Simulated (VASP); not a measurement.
A run of VASP 6.6.1:

INCAR

```
SYSTEM = F
PREC = Accurate
ENCUT = 600
EDIFF = 1E-6
ISMEAR = -1
SIGMA = 0.08
LREAL = .False.
LASPH = .True.
NELM = 120
ALGO = Normal
ISIF = 2
LWAVE = .False.
LCHARG = .False.
GGA = PE
NBANDS = 10
GGA_COMPAT = .False.
```

Contents of KPOINTS:

```
regular mesh
0
Gamma
  16 16 16
  0 0 0
```

The input POSCAR:

```
F
1.0
    2.1199464121      0.0000000000      0.0000000000
    0.0000000000      2.1199464121      0.0000000000
    0.0000000000      0.0000000000      2.1199464121
F
1
Direct
    0.0000000000      0.0000000000      0.0000000000
```

Potentials or basis: VASP PAW PBE potentials, release 64 (F).

Launch:

```console
$ cat potpaw_PBE.64/F/POTCAR > POTCAR
$ mpirun -np 1 vasp_std > vasp.out
```

Hardware: 1 thread of Intel(R) Xeon(R) Processor (Emerald Rapids) (shared host).

How long does it take, and how much memory?

Wall time 11 s on 1 thread of Intel(R) Xeon(R) Processor (Emerald Rapids), with other jobs on the host, peak memory 0.12 GiB. Counts: scf iterations 9, k points 165.
